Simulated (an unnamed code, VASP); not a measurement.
Two plane-wave programs on TePb

File INCAR:

```
ALGO = Normal ; EDIFF = 1E-6
ENCUT = 520 ; GGA = PE
ISIF = 2 ; ISMEAR = 0
LASPH = True ; LCHARG = False
LREAL = False ; LWAVE = False
NBANDS = 28 ; NELM = 80
PREC = Accurate ; SIGMA = 0.01
```

File KPOINTS:

```
k-points
0
Gamma
  6 6 4
```

The input POSCAR:

```
TePb
1.0
    5.5847877569      0.0000000000      0.0000000000
   -2.7923938784      4.8365680722      0.0000000000
    0.0000000000      0.0000000000      6.6860789739
Pb Te
2 2
Direct
    0.3333333333      0.6666666667     -0.0620514360
    0.6666666667      0.3333333333      0.4379485640
    0.3333333333      0.6666666667      0.4370514360
    0.6666666667      0.3333333333      0.9370514360
```

Input for the unnamed code:

```yaml
crystal:
  lattice:
    - [5.5847877569, 0.0, 0.0]
    - [-2.7923938784, 4.8365680722, 0.0]
    - [0.0, 0.0, 6.6860789739]
  atoms:
    - { symbol: Pb, position: [0.3333333333, 0.6666666667, -0.062051436] }
    - { symbol: Pb, position: [0.6666666667, 0.3333333333, 0.437948564] }
    - { symbol: Te, position: [0.3333333333, 0.6666666667, 0.437051436] }
    - { symbol: Te, position: [0.6666666667, 0.3333333333, 0.937051436] }
kpoints:
  mp_grid: { grid: [6, 6, 4] }
hamiltonian:
  xc: pbe
scf:
  occupations: { method: fixed }
  n_extra_bands: 5
output:
  forces: true
  stress: true
  eigenvalues: true
```

Alike in both runs: task single point; functional PBE; k mesh 6 × 6 × 4; no spin polarisation.

|  | VASP | unnamed code |
| --- | --- | --- |
| version | VASP 6.6.1 | unnamed code |
| potentials or method | VASP PAW PBE potentials, release 64 (Pb_d, Te) | plane waves, PAW |
| plane-wave cutoff (eV) | 520 | 420 |
| occupations | gaussian, width 0.01 eV | fixed |
| valence electrons in the cell | 40 | 60 |

|  | VASP | unnamed code | unnamed code less VASP |
| --- | --- | --- | --- |
| gap on the k mesh at the Fermi level (eV) | 1.17 | 1.17 | -0.001 |
| pressure (GPa) | -0.8 | -0.8 | +0.04 |

VASP's potentials hold 40 valence electrons a cell and the unnamed code's 60, so a difference there can come from the potentials and not from the codes.

Spin-orbit coupling is off throughout.

Cost of the runs:

- unnamed code: 5.2 s of wall time on 2 threads of an Arm Neoverse V1, started by `dft run input.yaml --threads 2 --pin off --max-ram 2764MiB --backend cpu --events-out ev --progress --plain --runs-dir out`.

Each run was timed once on a host shared with other jobs, which can slow it. A run may also have computed things that aren't shown. The unnamed code was a development build.
